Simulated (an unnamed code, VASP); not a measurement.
# Two plane-wave programs on BaTiO3

INCAR

```
PREC = Accurate
ENCUT = 520
EDIFF = 1E-6
ISMEAR = -1
SIGMA = 0.05
LREAL = F
LASPH = T
NELM = 100
ALGO = Normal
ISIF = 2
LWAVE = F
LCHARG = T
GGA = PS
LELF = T
LVHAR = T
NBANDS = 51
```

File KPOINTS:

```
regular mesh
0
Gamma
  7 7 4
```

File POSCAR:

```
BaTiO3
1.0
    4.0073000000      0.0000000000      0.0000000000
    0.0000000000      4.0073000000      0.0000000000
    0.0000000000      0.0000000000      8.0146000000
Ba Ti O
2 2 6
Direct
    0.5774118300      0.5950023200      0.2399217200
    0.5133239400      0.4560751000      0.7636477900
    0.0354144600      0.9982134600      0.0132376500
    0.9499882200      0.9711686500      0.5185272300
    0.5690732100      0.9256262100      0.9797733700
    0.4293289800      0.9665517700      0.5005258200
    0.9689020100      0.5955733500      0.9841481100
    0.9541317500      0.4628596100      0.5236707700
    0.9618464100      0.0102451400      0.2239939200
    0.0405791900      0.0186844000      0.7525536100
```

The input input.yaml:

```yaml
crystal:
  lattice:
    - [4.0073, 0.0, 0.0]
    - [0.0, 4.0073, 0.0]
    - [0.0, 0.0, 8.0146]
  atoms:
    - { symbol: Ba, position: [0.57741183, 0.59500232, 0.23992172] }
    - { symbol: Ba, position: [0.51332394, 0.4560751, 0.76364779] }
    - { symbol: Ti, position: [0.03541446, 0.99821346, 0.01323765] }
    - { symbol: Ti, position: [0.94998822, 0.97116865, 0.51852723] }
    - { symbol: O, position: [0.56907321, 0.92562621, 0.97977337] }
    - { symbol: O, position: [0.42932898, 0.96655177, 0.50052582] }
    - { symbol: O, position: [0.96890201, 0.59557335, 0.98414811] }
    - { symbol: O, position: [0.95413175, 0.46285961, 0.52367077] }
    - { symbol: O, position: [0.96184641, 0.01024514, 0.22399392] }
    - { symbol: O, position: [0.04057919, 0.0186844, 0.75255361] }
hamiltonian:
  xc: pbesol
  pseudopotentials: { kind: paw }
kpoints:
  mp_grid: { grid: [7, 7, 4] }
  band_path:
    path:
      - [[0.0, 0.0, 0.0], [0.0, 0.5, 0.0], [0.5, 0.5, 0.0], [0.0, 0.0, 0.0], [0.0, 0.0, 0.5], [0.0, 0.5, 0.5], [0.5, 0.5, 0.5], [0.0, 0.0, 0.5]]
      - [[0.0, 0.5, 0.0], [0.0, 0.5, 0.5]]
      - [[0.5, 0.5, 0.0], [0.5, 0.5, 0.5]]
    npoints: 10
scf:
  occupations: { method: fermi_dirac, width: 0.05 }
  n_extra_bands: 25
output:
  forces: true
  stress: true
  eigenvalues: true
  fatbands: false
```

Alike in both runs: functional PBEsol; k mesh 7 × 7 × 4; occupations fermi-dirac, width 0.05 eV; no spin polarisation.

|  | VASP | unnamed code |
| --- | --- | --- |
| version | VASP 6.6.1 | unnamed code |
| potentials or method | VASP PAW PBE potentials, release 64 (Ba_sv, Ti_sv, O) | unnamed-code PAW |
| plane-wave cutoff (eV) | 520 | 420 |
| valence electrons in the cell | 80 | 80 |
| task | single point | band structure |

|  | VASP | unnamed code | unnamed code less VASP |
| --- | --- | --- | --- |
| gap on the k mesh at the Fermi level (eV) | 1.45 | 1.47 | +0.016 |
| least direct gap on the mesh (eV) | 1.45 | 1.47 | +0.016 |
| pressure (GPa) | 14.6 | 12.0 | -2.66 |
| traceless stress, the component that is largest in VASP (GPa) | -3.94 | -3.74 | +0.199 |
| rms of the force components (eV/Å) | 2.559 | 2.444 | -0.1151 |

VASP's potentials were made for PBE, not for PBEsol. Atom by atom the forces differ by 0.181 eV/Å (rms over components). With one functional, cell and mesh, what is left measures potentials, basis and numerics.

Neither program's run includes spin-orbit coupling.

Time and hardware:

- unnamed code: 37 s of wall time on 4 threads of an Arm Neoverse V2, started by `dft run input.yaml --threads 4 --pin off --max-ram 11264MiB --backend cpu --events-out ev --progress --plain --runs-dir out`.

Each time is that of a single run on a shared host, so it is rough. A run may also have computed things that aren't shown. The unnamed code was a development build.
